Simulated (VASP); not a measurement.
**Y2F3: single point with PBE**

Crystal: Y2F3.

```
Y F
1.0
     3.66618    0.00000    0.00000
     0.00000    3.66618    0.00000
     0.00000    0.00000    6.05389
Y F
2 3
Cartesian
  1.8331 0.0000 1.4134
  0.0000 1.8331 4.6404
  0.0000 1.8331 2.3569
  1.8331 0.0000 3.6970
  1.8331 1.8331 0.0000
```

The cell was generated, and may not be a known phase.

```json
{
 "Program": "VASP 6.6.1",
 "Task": "single point",
 "Functional": "PBE",
 "Potentials or basis": "VASP PAW PBE potentials, release 64 (Y_sv, F)",
 "Cutoff": "600 eV",
 "k mesh": "5 × 5 × 3",
 "Occupations": "gaussian, width 0.2 eV",
 "Spin": "no spin polarisation",
 "Dipole correction": "no",
 "Further INCAR settings": "ALGO = Normal; EDIFF = 1e-06; NBANDS = 30"
}
```

| Property | Result |
| --- | --- |
| Pressure | -0.1 GPa |
| Largest force | 0.011 eV/Å |
| Band gap on the k mesh | zero (an odd number of electrons rules out a gap without spin polarisation) |

Forces on the atoms (eV/Å):
```
Y    0.000  0.000 -0.003
Y    0.000  0.000  0.003
F    0.000  0.000  0.011
F    0.000  0.000 -0.011
F    0.000  0.000  0.000
```

Stress tensor (GPa, compression positive):
```
-0.05  0.00  0.00
 0.00 -0.05  0.00
 0.00  0.00 -0.32
```

Levels at points of the mesh, in eV from the Fermi level:
```tsv
k point	band 18	band 19	band 20	band 21	band 22	band 23	band 24	band 25
(0.00, 0.00, 0.00)	-7.97	-7.56	-7.56	-2.90	-1.13	-0.87	0.84	1.59
```

Run time: 33 s on 1 thread of Intel Xeon 8481C, with other jobs on the host, peak memory 0.22 GiB.

Caveat: an odd number of electrons without spin polarisation forces a metal; a magnetic or distorted state may lie lower.
